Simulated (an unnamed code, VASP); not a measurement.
**Cu4W: VASP beside the unnamed code**

```
CELL_PARAMETERS angstrom
-2.59505 2.59505 2.59505
2.59505 -2.59505 2.59505
2.59505 2.59505 -2.59505
ATOMIC_POSITIONS crystal
Cu 0.00000 0.00000 0.50000
Cu 0.00000 0.50000 0.00000
Cu 0.50000 0.00000 0.00000
Cu 0.50000 0.50000 0.50000
W 0.00000 0.00000 0.00000
```

Change from the starting cell: species swapped into the CrGa4 type (Im-3m, No. 229).

Alike in both runs: task relaxation of cell and atoms; functional PBE; k mesh 6 × 6 × 6; occupations gaussian, width 0.1 eV; no spin polarisation.

|  | VASP | unnamed code |
| --- | --- | --- |
| version | VASP 6.6.1 | unnamed code |
| potentials or method | VASP PAW PBE potentials, release 64 (Cu, W_sv), cutoff 600 eV | scalar-relativistic, plane waves, PAW |
| valence electrons in the cell | 58 | 90 |

The unnamed code gave:

* gap on the k mesh at the Fermi level, each at its own relaxed structure (eV): none
* relaxed volume (Å³/atom): 17.99
* relaxed cell length with the largest relative difference (Å): 4.889

**Question.** What did VASP give for the same quantities?

**Answer.** gap on the k mesh at the Fermi level, each at its own relaxed structure (eV): none; relaxed volume (Å³/atom): 18.12; relaxed cell length with the largest relative difference (Å): 4.901.

A gap of «none» marks a metal or a gap that the smearing closes. VASP's potentials hold 58 valence electrons a cell and the unnamed code's 90, so a difference there can come from the potentials and not from the codes.

Spin-orbit coupling is off throughout. Noted on VASP's run: the volume moved by over 15 %.

Time and hardware:

|  | VASP | unnamed code |
| --- | --- | --- |
| wall time | not given | 15 s |
| run on | 1 core | 1 thread |
| processor | Intel Xeon Platinum 8375C (Ice Lake) | Intel Xeon 6975P-C (Granite Rapids) |
| launch command | `mpirun -np 1 vasp_std > vasp.out` | `dft run input.yaml --threads 1 --pin off --max-ram 2560MiB --backend cpu --events-out ev --progress --plain --runs-dir out` |

Each run was timed once on a host shared with other jobs, which can slow it. The unnamed code's time covers its whole relaxation, of 7 steps. The unnamed code was a development build. These times show the scale of the cost.
